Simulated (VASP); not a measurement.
Input of a VASP 6.6.1 run:

INCAR

```
SYSTEM = SrO
PREC = Accurate
ENCUT = 600
EDIFF = 1E-6
ISMEAR = 0
SIGMA = 0.02
LREAL = .False.
LASPH = .True.
NELM = 120
ALGO = Normal
ISIF = 2
LWAVE = .False.
LCHARG = .False.
GGA = PE
NBANDS = 15
GGA_COMPAT = .False.
```

The input KPOINTS:

```
regular mesh
0
Gamma
  8 8 8
  0 0 0
```

POSCAR

```
SrO
1.0
    0.0000000000      2.5975406445      2.5975406445
    2.5975406445      0.0000000000      2.5975406445
    2.5975406445      2.5975406445      0.0000000000
Sr O
1 1
Direct
    0.0000000000      0.0000000000      0.0000000000
    0.5000000000      0.5000000000      0.5000000000
```

Potentials or basis: VASP PAW PBE potentials, release 64 (Sr_sv, O).

The run is started by

```console
$ cat potpaw_PBE.64/Sr_sv/POTCAR potpaw_PBE.64/O/POTCAR > POTCAR
$ mpirun -np 1 vasp_std > vasp.out
```

Task: What does it give for the band gap on the k mesh?

Result: 3.28 eV (least direct gap 3.39 eV).

Task: Estimate the pressure.

Result: 0.4 GPa.

A k mesh can miss the band edges.

The PBE single point behind this (2 atoms in its input) needed 14 s on one MPI rank of Intel Xeon 8481C. The host was shared with other jobs, which can slow a run.
